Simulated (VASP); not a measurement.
# WSe2 (Pm) in VASP: single point with PBE

Aim: the single point of WSe2 with PBE.

Everything below comes from runs of VASP 6.6.1. Logs are shortened: lines on timing, memory, paths and dates and some standing lists are left out, and cuts for length are marked.

### Step 1. The cell of the first run

It takes space group Pm (No. 6, monoclinic). Conventional cell: a = 3.321 Å, b = 15.257 Å, c = 3.321 Å, α = 90.00°, β = 120.00°, γ = 90.00°. Within 3.1 Å of W (site symmetry m) lie 6 Se at 2.37 to 2.83 Å. Within 3.4 Å of W (site symmetry m) lie 6 Se at 2.55 Å and 6 W at 3.32 Å. Se (site symmetry 1) has 3 W at 2.55 Å and 7 Se at 3.32 to 3.36 Å within 3.4 Å. Se (site symmetry 1) has 3 W at 2.37 to 2.83 Å within 3.1 Å.

### Step 2. Single point, PBE (atoms displaced along a vibrational mode)

INCAR

```
SYSTEM = WSe2
ALGO = Normal
EDIFF = 1E-6
ENCUT = 520
GGA = PE
ISIF = 2
ISMEAR = 0
LASPH = .True.
LCHARG = .False.
LREAL = .False.
LWAVE = .False.
NBANDS = 35
NELM = 100
PREC = Accurate
SIGMA = 0.05
```

KPOINTS

```
k-points
0
Gamma
  12 12 2
  0 0 0
```

POSCAR

```
WSe2
1.0
    3.3206937274      0.0000000000      0.0000000000
   -1.6603468637      2.8758051261      0.0000000000
    0.0000000000      0.0000000000     15.2573262715
W Se
2 4
Direct
    0.3910464693      0.7089156145      0.2500000000
    0.6666666392      0.3333333132      0.7500000000
    0.3333329429      0.6666663808      0.6400199235
    0.5994906388      0.2841570679      0.1400199235
    0.3333329429      0.6666663808      0.8599800765
    0.5994906388      0.2841570679      0.3599800765
```

Potentials or basis: VASP PAW PBE potentials, release 64 (W_sv, Se).

Command:

```
$ cat potpaw_PBE.64/W_sv/POTCAR potpaw_PBE.64/Se/POTCAR > POTCAR
$ mpirun -np 1 vasp_std > vasp.out
```

OUTCAR:

```text
SYSTEM = WSe2
   EDIFF = 1E-6
   ENCUT = 520
   GGA = PE
   ISIF = 2
   ISMEAR = 0
   LASPH = .True.
   LREAL = .False.
   NELM = 100
   PREC = Accurate

 ion  position               nearest neighbor table
   1  0.391  0.709  0.250-   4 2.37   6 2.37   4 2.50   6 2.50   4 2.83   6 2.83
   2  0.667  0.333  0.750-   3 2.55   5 2.55   3 2.55   5 2.55   3 2.55   5 2.55
   3  0.333  0.667  0.640-   2 2.55   2 2.55   2 2.55
   4  0.599  0.284  0.140-   1 2.37   1 2.50   1 2.83
   5  0.333  0.667  0.860-   2 2.55   2 2.55   2 2.55
   6  0.599  0.284  0.360-   1 2.37   1 2.50   1 2.83

  LATTYP: Found a hexagonal cell.
 ALAT       =     3.3206937274
 C/A-ratio  =     4.5946201378

  Lattice vectors:

 A1 = (   3.3206937274,   0.0000000000,   0.0000000000)
 A2 = (  -1.6603468637,   2.8758051261,   0.0000000000)
 A3 = (   0.0000000000,   0.0000000000,  15.2573262715)

Analysis of symmetry for initial positions (statically):
=====================================================================
 Subroutine PRICEL returns:
 Original cell was already a primitive cell.

 Routine SETGRP: Setting up the symmetry group for a
 hexagonal supercell.

 Subroutine GETGRP returns: Found  2 space group operations
 (whereof  1 operations were pure point group operations)
 out of a pool of 24 trial point group operations.

The static configuration has the point symmetry C_1 .
 The point group associated with its full space group is C_1h.

Analysis of symmetry for dynamics (positions and initial velocities):
=====================================================================
 Subroutine PRICEL returns:
 Original cell was already a primitive cell.

 Routine SETGRP: Setting up the symmetry group for a
 hexagonal supercell.

 Subroutine GETGRP returns: Found  2 space group operations
 (whereof  1 operations were pure point group operations)
 out of a pool of 24 trial point group operations.

The dynamic configuration has the point symmetry C_1 .
 The point group associated with its full space group is C_1h.

 Subroutine INISYM returns: Found  2 space group operations
 (whereof  1 operations are pure point group operations),
 and found     1 'primitive' translations

----------------------------------------------------------------------------------------

                                     Primitive cell

  volume of cell :     145.7024

  direct lattice vectors                    reciprocal lattice vectors
     3.320693727  0.000000000  0.000000000     0.301141894  0.173864354  0.000000000
    -1.660346864  2.875805126  0.000000000     0.000000000  0.347728708  0.000000000
     0.000000000  0.000000000 15.257326272     0.000000000  0.000000000  0.065542283

  length of vectors
     3.320693727  3.320693727 15.257326272     0.347728708  0.347728708  0.065542283

  position of ions in fractional coordinates (direct lattice)
     0.391046469  0.708915615  0.250000000
     0.666666639  0.333333313  0.750000000
     0.333332943  0.666666381  0.640019923
     0.599490639  0.284157068  0.140019923
     0.333332943  0.666666381  0.859980077
     0.599490639  0.284157068  0.359980077

  ion indices of the primitive-cell ions
   primitive index   ion index
                 1           1
                 2           2
                 3           3
                 4           4
                 5           5
                 6           6

----------------------------------------------------------------------------------------

 KPOINTS: k-points

Automatic generation of k-mesh.
 Grid dimensions read from file:
 generate k-points for:   12   12    2

 Generating k-lattice:

  Cartesian coordinates                     Fractional coordinates (reciprocal lattice)
     0.025095158  0.014488696  0.000000000     0.083333333 -0.000000000  0.000000000
     0.000000000  0.028977392  0.000000000     0.000000000  0.083333333  0.000000000
     0.000000000  0.000000000  0.032771142     0.000000000  0.000000000  0.500000000

  Length of vectors
     0.028977392  0.028977392  0.032771142

  Shift w.r.t. Gamma in fractional coordinates (k-lattice)
     0.000000000  0.000000000  0.000000000

 Subroutine IBZKPT returns following result:
 ===========================================

 Found    148 irreducible k-points:

 Following reciprocal coordinates:
            Coordinates               Weight
  0.000000  0.000000  0.000000      1.000000
  0.083333 -0.000000  0.000000      2.000000
  0.000000  0.083333  0.000000      2.000000
 -0.083333  0.083333  0.000000      2.000000
  0.166667 -0.000000  0.000000      2.000000
  0.000000  0.166667  0.000000      2.000000
[... 16 lines left out ...]
  0.166667  0.083333  0.000000      2.000000
 -0.083333  0.250000  0.000000      2.000000
 [... further k-points ...]
   k-points           NKPTS =    148   k-points in BZ     NKDIM =    148   number of bands    NBANDS=     35
   number of dos      NEDOS =    301   number of ions     NIONS =      6
   total plane-waves  NPLWV =  94080
   dimension x,y,z NGX =    28 NGY =   28 NGZ =  120
   dimension x,y,z NGXF=    56 NGYF=   56 NGZF=  240
   ions per type =               2   4
   NGX,Y,Z   is equivalent  to a cutoff of  14.02, 14.02, 13.08 a.u.
   NGXF,Y,Z  is equivalent  to a cutoff of  28.04, 28.04, 26.15 a.u.
 SYSTEM =  WSe2
   PREC   = accura    normal or accurate (medium, high low for compatibility)
   ISTART =      0    job   : 0-new  1-cont  2-samecut
   ICHARG =      2    charge: 1-file 2-atom 10-const
   ISPIN  =      1    spin polarized calculation?
   LNONCOLLINEAR =      F non collinear calculations
   LSORBIT =      F    spin-orbit coupling
   LASPH  =      T    aspherical Exc in radial PAW
   ENCUT  =  520.0 eV  38.22 Ry    6.18 a.u.   6.17  6.17 28.37*2*pi/ulx,y,z
   NELM   =    100;   NELMIN=  2; NELMDL= -5     # of ELM steps
   EDIFF  = 0.1E-05   stopping-criterion for ELM
   LREAL  =      F    real-space projection
   EDIFFG = 0.1E-04   stopping-criterion for IOM
   NSW    =      0    number of steps for IOM
   IBRION =     -1    ionic relax: 0-MD 1-quasi-New 2-CG
   NFREE  =      0    steps in history (QN), initial steepest desc. (CG)
   ISIF   =      2    stress and relaxation
   ISYM   =      2    0-nonsym 1-usesym 2-fastsym
   POTIM  = 0.5000    time-step for ionic-motion
   TEBEG  =    0.0;   TEEND  =   0.0 temperature during run
   PSTRESS=    0.0 pullay stress
   NELECT =      52.0000    total number of electrons
   NUPDOWN=      -1.0000    fix difference up-down
   EMIN   =  10.00;   EMAX   =-10.00  energy-range for DOS
   EFERMI =   0.00;   METHOD = LEGACY
   ISMEAR =     0;   SIGMA  =   0.05  broadening in eV -4-tet -1-fermi 0-gaus
   EFERMI_NEDOS =   21; number of points for ismear=-14 and -15
   IALGO  =     38    algorithm
   IMIX   =      4    mixing-type and parameters
     AMIX     =   0.40;   BMIX     =  1.00
     AMIX_MAG =   1.60;   BMIX_MAG =  1.00
  volume/ion in A,a.u.               =      24.28       163.87
  Fermi-wavevector in a.u.,A,eV,Ry     =   1.161236  2.194417 18.347025  1.348468
  Thomas-Fermi vector in A             =   2.297810
   LORBIT       =      0    0 simple, 1 ext, 2 COOP (PROOUT), +10 PAW based schemes
   GGA     = PE    functional components
   LHFCALC =     F    Hartree Fock is set to
   AEXX    =    0.0000 exact exchange contribution
   IVDW    =     0    specifies the selected vdW correction
   LEPSILON=     F    determine dielectric tensor
   LRPA    =     F    only Hartree local field effects (RPA)
 non-spin polarized calculation
 Gauss-broadening in eV      SIGMA  =   0.05
  energy-cutoff  :      520.00
  volume of cell :      145.70
 maximum number of plane-waves:      3948
 NGX is ok and might be reduce to    28

 number of electron      51.9999998 magnetization

 Free energy of the ion-electron system (eV)
  ---------------------------------------------------
  ext. energy  EPLUGINS =         0.00000000
  ---------------------------------------------------
  free energy    TOTEN  =       -42.14366599 eV

  energy without entropy =      -42.14366599  energy(sigma->0) =      -42.14366599

 E-fermi :   4.8342     XC(G=0):  -9.5131

 val. band max:        4.6077015891   @ k =   0.0000   0.0000   0.5000
 cond. band min:       5.3458793451   @ k =   0.0000   0.0000   0.5000
 fundamental gap:      0.7381777560
 Fermi energy:         4.8342286960

 k-point     1 :       0.0000    0.0000    0.0000
  band No.  band energies     occupation
      1     -69.9449      2.00000
      2     -69.9045      2.00000
      3     -34.2065      2.00000
      4     -34.1639      2.00000
      5     -34.0851      2.00000
      6     -34.0624      2.00000
[... 27 lines left out ...]
     34       8.6248      0.00000
     35       8.6358      0.00000

 k-point     2 :       0.0833   -0.0000    0.0000
  band No.  band energies     occupation
      1     -69.9443      2.00000
      2     -69.9040      2.00000
      3     -34.2042      2.00000
      4     -34.1612      2.00000
      5     -34.0883      2.00000
      6     -34.0764      2.00000
[... 27 lines left out ...]
     34       8.6788      0.00000
     35       9.0909      0.00000

 k-point     3 :       0.0000    0.0833    0.0000
  band No.  band energies     occupation
      1     -69.9443      2.00000
      2     -69.9039      2.00000
      3     -34.2035      2.00000
      4     -34.1612      2.00000
      5     -34.0983      2.00000
      6     -34.0765      2.00000
[... 27 lines left out ...]
     34       8.3018      0.00000
     35       9.1377      0.00000

 k-point     4 :      -0.0833    0.0833    0.0000
  band No.  band energies     occupation
      1     -69.9443      2.00000
      2     -69.9039      2.00000
      3     -34.2036      2.00000
      4     -34.1612      2.00000
      5     -34.0975      2.00000
      6     -34.0765      2.00000
[... 27 lines left out ...]
     34       8.4605      0.00000
     35       9.1487      0.00000

 k-point     5 :       0.1667   -0.0000    0.0000
  band No.  band energies     occupation
      1     -69.9427      2.00000
      2     -69.9024      2.00000
      3     -34.1981      2.00000
      4     -34.1540      2.00000
      5     -34.1148      2.00000
      6     -34.0972      2.00000
[... 638 lines left out ...]
 k-point    22 :      -0.1667    0.0833    0.0000
  band No.  band energies     occupation
      1     -69.9432      2.00000
      2     -69.9029      2.00000
      3     -34.1995      2.00000
      4     -34.1563      2.00000
      5     -34.1041      2.00000
      6     -34.1020      2.00000
[... 27 lines left out ...]
     34       8.6683      0.00000
     35       9.6655      0.00000

 k-point    23 :       0.1667    0.0833    0.0000
  band No.  band energies     occupation
      1     -69.9412      2.00000
      2     -69.9010      2.00000
      3     -34.1918      2.00000
      4     -34.1476      2.00000
      5     -34.1453      2.00000
      6     -34.1214      2.00000
[... 27 lines left out ...]
     34       8.6534      0.00000
     35      10.0923      0.00000

 k-point    24 :      -0.0833    0.2500    0.0000
  band No.  band energies     occupation
      1     -69.9412      2.00000
      2     -69.9007      2.00000
      3     -34.1874      2.00000
      4     -34.1761      2.00000
      5     -34.1476      2.00000
      6     -34.1455      2.00000
[... 27 lines left out ...]
     34       8.1804      0.00000
     35      10.2903      0.00000

 [... further k-points ...]

------------------------ aborting loop because EDIFF is reached ----------------------------------------

  FORCE on cell =-STRESS in cart. coord.  units (eV):
  Direction    XX          YY          ZZ          XY          YZ          ZX
  --------------------------------------------------------------------------------------
  -------------------------------------------------------------------------------------
  Total       -0.2524114      3.5273178      4.5810280     -2.0339259      0.0000000      0.0000000
  in kB       -2.7755739     38.7872030     50.3740441    -22.3655195      0.0000000      0.0000000
  external PRESSURE =      28.7952244 kB  Pullay stress =       0.0000000 kB

 VOLUME and BASIS-vectors are now :
 -----------------------------------------------------------------------------
  energy-cutoff  :      520.00
  volume of cell :      145.70
      direct lattice vectors                 reciprocal lattice vectors
     3.320693727  0.000000000  0.000000000     0.301141894  0.173864354  0.000000000
    -1.660346864  2.875805126  0.000000000     0.000000000  0.347728708  0.000000000
     0.000000000  0.000000000 15.257326272     0.000000000  0.000000000  0.065542283

 POSITION                                       TOTAL-FORCE (eV/Angst)
 -----------------------------------------------------------------------------------
      0.12150      2.03870      3.81433        -3.507981     -4.205175      0.000000
      1.66035      0.95860     11.44299         0.000607      0.000304      0.000000
     -0.00000      1.91720      9.76499        -0.000543     -0.000185     -0.048823
      1.51893      0.81718      2.13633         1.754230      2.102620     -1.325309
     -0.00000      1.91720     13.12100        -0.000543     -0.000185      0.048823
      1.51893      0.81718      5.49233         1.754230      2.102620      1.325309
 -----------------------------------------------------------------------------------
    total drift:                               -0.000014     -0.000057     -0.000000

  FREE ENERGIE OF THE ION-ELECTRON SYSTEM (eV)
  ---------------------------------------------------
  free  energy   TOTEN  =       -42.1436659885 eV

  energy  without entropy=      -42.1436659885  energy(sigma->0) =      -42.14366599
```

Run time: 14 min. Hardware: 1 thread of Intel Xeon Platinum 8488C (Sapphire Rapids), shared host; peak memory 0.71 GiB.

What came out:

```yaml
Free_energy: -42.1437 eV
Pressure: 2.9 GPa
Largest_force: 5.476 eV/Å
Band_gap_on_the_k_mesh: 0.74 eV
```

Forces on the atoms (eV/Å):
```
W   -3.508 -4.205  0.000
W    0.001  0.000  0.000
Se  -0.001  0.000 -0.049
Se   1.754  2.103 -1.325
Se  -0.001  0.000  0.049
Se   1.754  2.103  1.325
```

Caveat: the cell differs from its parent crystal (atoms displaced along a vibrational mode); the stress differs along the axes, from -0 to 5 GPa; spin-orbit coupling is left out, which moves the levels of the heavy elements; this functional lacks dispersion, which binds layers or chains, so the pressure and a relaxed spacing across them are unreliable; forces of over 1 eV/Å act on the atoms, so gaps and moduli don't describe the material at rest. A k mesh can miss the band edges.
